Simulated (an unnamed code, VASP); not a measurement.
## CdRe2 in VASP and in the unnamed code

The input INCAR:

```
ALGO     = Fast           # electronic algorithm
EDIFF    = 1E-7           # SCF threshold, eV
ENCUT    = 520            # plane-wave cutoff, eV
GGA      = PE             # functional
ISIF     = 2              # what is computed and relaxed
ISMEAR   = 0              # smearing method
ISPIN    = 2              # spin polarisation
LASPH    = T              # aspherical terms in the spheres
LCHARG   = F              # write CHGCAR
LMAXMIX  = 4              # l up to which the mixer works
LORBIT   = 11             # projections on sites
LREAL    = F              # projectors in reciprocal space
LWAVE    = F              # write WAVECAR
MAGMOM   = 0 0 1 1 1 1    # initial moments
NBANDS   = 39             # bands
NELM     = 150            # most SCF steps
PREC     = Accurate       # precision mode
SIGMA    = 0.1            # smearing width, eV
```

The input KPOINTS:

```
k-points
0
Gamma
  4 4 4
```

Contents of POSCAR:

```
CdRe2
1.0
    0.0000000000      3.7396063785      3.7396063785
    3.7396063785      0.0000000000      3.7396063785
    3.7396063785      3.7396063785      0.0000000000
Cd Re
2 4
Direct
    0.5000000000      0.5000000000      0.5000000000
    0.7500000000      0.7500000000      0.7500000000
    0.1250000000      0.1250000000      0.1250000000
    0.6250000000      0.1250000000      0.1250000000
    0.1250000000      0.1250000000      0.6250000000
    0.1250000000      0.6250000000      0.1250000000
```

Input for the unnamed code:

```yaml
crystal:
  lattice:
    - [0.0, 3.7396063785, 3.7396063785]
    - [3.7396063785, 0.0, 3.7396063785]
    - [3.7396063785, 3.7396063785, 0.0]
  atoms:
    - { symbol: Cd, position: [0.5, 0.5, 0.5] }
    - { symbol: Cd, position: [0.75, 0.75, 0.75] }
    - { symbol: Re, position: [0.125, 0.125, 0.125], spin: 1.0 }
    - { symbol: Re, position: [0.625, 0.125, 0.125], spin: 1.0 }
    - { symbol: Re, position: [0.125, 0.125, 0.625], spin: 1.0 }
    - { symbol: Re, position: [0.125, 0.625, 0.125], spin: 1.0 }
basis:
  ecutwfc: 420
kpoints:
  mp_grid: { grid: [4, 4, 4] }
hamiltonian:
  xc: pbe
scf:
  occupations: { method: gaussian, width: 0.1 }
  lower_state_search: "off"
output:
  forces: true
  stress: true
  eigenvalues: true
  populations: true
magnetization:
  spin_polarized: true
```

Change from the starting cell: species swapped into the ErPt2 type (Fd-3m, No. 227).

Alike in both runs: task single point; functional PBE; k mesh 4 × 4 × 4; occupations gaussian, width 0.1 eV; collinear spin.

|  | VASP | unnamed code |
| --- | --- | --- |
| version | VASP 6.6.1 | unnamed code |
| potentials or method | VASP PAW PBE potentials, release 64 (Cd, Re) | scalar-relativistic, plane waves, PAW |
| plane-wave cutoff (eV) | 520 | 420 |
| valence electrons in the cell | 52 | 100 |

VASP gave:

```
gap on the k mesh at the Fermi level (eV) : none
pressure (GPa)                            : -0.2
net moment per atom (μB)                  : 0.00
```

Q: Which values does the unnamed code return?

A: gap on the k mesh at the Fermi level (eV): none; pressure (GPa): 0.0; net moment per atom (μB): 0.00.

A gap of «none» marks a metal or a gap that the smearing closes. VASP's potentials hold 52 valence electrons a cell and the unnamed code's 100, so a difference there can come from the potentials and not from the codes. The unnamed code's warnings: seeded moment not kept.

The k mesh is coarse, so the values compare programs but aren't converged. Neither program's run includes spin-orbit coupling.

Time and hardware:

- unnamed code: 14 s of wall time on 1 thread of an Arm Neoverse V1, started by `dft run input.yaml --threads 1 --pin off --max-ram 2048MiB --backend cpu --events-out ev --progress --plain --runs-dir out`.

Each run was timed once on a shared host, so it is rough. A run may also have computed things that aren't shown. The unnamed code was a development build. These times show the scale of the cost.
